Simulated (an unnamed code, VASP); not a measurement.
# CuI: VASP beside the unnamed code

POSCAR

```
CuI
1.0
    0.0000000000      3.0450000000      3.0450000000
    3.0450000000      0.0000000000      3.0450000000
    3.0450000000      3.0450000000      0.0000000000
Cu I
1 1
Direct
    0.0056881800      0.0056881800      0.0056881800
    0.2500000000      0.2500000000      0.2500000000
```

Contents of INCAR.step1:

```
PREC = Accurate ; ENCUT = 520
EDIFF = 1E-5 ; ISMEAR = -1
SIGMA = 0.05 ; LREAL = False
LASPH = True ; NELM = 80
ALGO = Normal ; ISIF = 2
LWAVE = True ; GGA = PE
NBANDS = 16
```

INCAR.step2

```
PREC = Accurate ; ENCUT = 520
EDIFF = 1E-6 ; ISMEAR = -1
SIGMA = 0.05 ; LREAL = False
LASPH = True ; NELM = 80
ALGO = Normal ; ISIF = 2
LWAVE = False ; LCHARG = True
GGA = PE ; LHFCALC = True
HFSCREEN = 0.2079 ; PRECFOCK = Normal
LELF = True ; LVHAR = True
ISTART = 1 ; NBANDS = 16
```

Contents of KPOINTS:

```
Automatic mesh
0
Gamma
  4 4 4
```

Input for the unnamed code:

```yaml
crystal:
  lattice:
    - [0.0, 3.045, 3.045]
    - [3.045, 0.0, 3.045]
    - [3.045, 3.045, 0.0]
  atoms:
    - { symbol: Cu, position: [0.00568818, 0.00568818, 0.00568818] }
    - { symbol: I, position: [0.25, 0.25, 0.25] }
kpoints:
  mp_grid: { grid: [4, 4, 4] }
hamiltonian:
  xc: hse06
  pseudopotentials:
    kind: all_electron
    relativity: scalar
    datasets: crystal
    dataset_attempts: all
    nuclear_model: point
scf:
  occupations: { method: fermi_dirac, width: 0.05 }
  convergence: { dr2_threshold: "1e-9 eV" }
  max_iter: 400
  exx: { singularity: regularized }
  lower_state_search: "off"
output:
  forces: true
  stress: true
```

Alike in both runs: task single point; functional HSE06; k mesh 4 × 4 × 4; occupations fermi-dirac, width 0.05 eV; no spin polarisation.

|  | VASP | unnamed code |
| --- | --- | --- |
| version | VASP 6.6.1 | unnamed-code development build |
| potentials or method | VASP PAW PBE potentials, release 64 (Cu, I), cutoff 520 eV | plane waves, all-electron PAW datasets generated for the crystal |

The unnamed code gave:

| Item | Value |
| --- | --- |
| gap on the k mesh at the Fermi level (eV) | 2.60 |
| rms of the force components (eV/Å) | 0.096 |

Q: Estimate VASP's values.

A: gap on the k mesh at the Fermi level (eV): 2.55; rms of the force components (eV/Å): 0.096.

Atom by atom the forces differ by 0.001 eV/Å (rms over components). The unnamed code ran all-electron here, and VASP with PAW potentials.

The k mesh is coarse, so the values compare programs but aren't converged. Spin-orbit coupling is off throughout.

Command: `mpirun -np 1 vasp_std > vasp.out`.
